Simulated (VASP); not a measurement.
A run of VASP 6.6.1:

INCAR

```
SYSTEM = SnO
  PREC = Accurate
  ENCUT = 600
  EDIFF = 1E-6
  ISMEAR = 0
  SIGMA = 0.01
  LREAL = .FALSE.
  LASPH = .TRUE.
  NELM = 120
  ALGO = Normal
  ISIF = 2
  LWAVE = .FALSE.
  LCHARG = .FALSE.
  GGA = PS
  NBANDS = 28
  GGA_COMPAT = .FALSE.
```

The input KPOINTS:

```
Automatic mesh
0
G
  4 2 3
  0 0 0
```

The input POSCAR:

```
SnO
1.0
    3.3550000000      0.0000000000      0.0000000000
    0.0000000000      5.6741000000      0.0000000000
    0.0000000000      0.0000000000      4.2219700000
Sn O
2 2
Direct
    0.9891500000      0.2072700000      0.5201300000
    0.4867500000      0.7625300000      0.9867342813
    0.0067200000      0.8917900000      0.7603100000
    0.4834700000      0.1168400000      0.2551800000
```

Potentials or basis: VASP PAW PBE potentials, release 64 (Sn_d, O).

Run with:

```sh
$ cat potpaw_PBE.64/Sn_d/POTCAR potpaw_PBE.64/O/POTCAR > POTCAR
$ mpirun -np 1 vasp_std > vasp.out
```

Hardware: 1 thread of Intel Xeon 8481C (shared host).

**Question.** Estimate the wall time of this run.

**Answer.** Wall time 42 s on 1 thread of Intel Xeon 8481C, on a shared host, peak memory 0.22 GiB. Counts: scf iterations 14, k points 14.
